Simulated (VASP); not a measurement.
Co: single point with PBE

Crystal: Co.

```
CELL_PARAMETERS angstrom
-2.45441 0.00000 0.00000
0.00000 0.00000 -3.95888
0.00000 -4.25146 0.00000
ATOMIC_POSITIONS crystal
Co 0.00000 0.75000 0.66665
Co 0.50000 0.25000 0.83335
Co 0.50000 0.75000 0.16665
Co 0.00000 0.25000 0.33335
```

```
Program                : VASP 6.6.1
Task                   : single point
Functional             : PBE
Potentials or basis    : VASP PAW PBE potentials, release 64 (Co)
Cutoff                 : 600 eV
k mesh                 : 16 × 10 × 10
Occupations            : gaussian, width 0.1 eV
Spin                   : no spin polarisation
Dipole correction      : no
Further INCAR settings : ALGO = Normal; EDIFF = 1e-06; NBANDS = 26
```

The pressure is -0.8 GPa and the band gap on the k mesh is zero (bands 18 and 19 overlap by 1.04 eV).

Forces on the atoms (eV/Å):
```
Co   0.000 -0.002  0.000
Co   0.000  0.002  0.000
Co   0.000 -0.002  0.000
Co   0.000  0.002  0.000
```

Stress tensor (GPa, compression positive):
```
-0.79  0.00  0.00
 0.00 -0.77  0.00
 0.00  0.00 -0.86
```

Levels at points of the mesh, in eV from the Fermi level:
```tsv
k point	band 14	band 15	band 16	band 17	band 18	band 19	band 20	band 21	band 22	band 23
(0.00, 0.00, 0.00)	-1.49	-1.16	-1.16	-0.06	0.09	0.09	0.24	0.35	0.41	1.97
(0.50, 0.00, 0.00)	-1.48	-0.51	-0.51	0.17	0.17	0.25	0.25	1.84	1.84	8.14
(0.00, 0.50, 0.00)	-1.02	-0.37	-0.37	-0.25	-0.25	-0.25	-0.25	0.34	0.34	1.92
(0.50, 0.50, 0.00)	-1.20	-1.20	-1.20	0.29	0.29	0.29	0.29	3.07	3.07	3.07
(0.00, 0.00, 0.50)	-1.49	-0.90	-0.90	-0.89	-0.89	-0.66	-0.66	0.27	0.27	4.97
(0.50, 0.00, 0.50)	-1.49	0.24	0.24	0.35	0.35	0.41	0.41	1.97	1.97	4.01
(0.00, 0.50, 0.50)	-1.28	-1.28	-1.28	-0.24	-0.24	-0.24	-0.24	0.39	0.39	0.39
(0.50, 0.50, 0.50)	-0.37	-0.37	-0.37	0.34	0.34	0.34	0.34	1.92	1.92	1.92
```

Wall time 6.3 min on 1 thread of Oxide Virtual Turin-like Processor (shared host), peak memory 0.38 GiB.

Caveat: the run has no spin polarisation. Spin polarisation is off, so any magnetic state and its effect on volume and gap are missing.
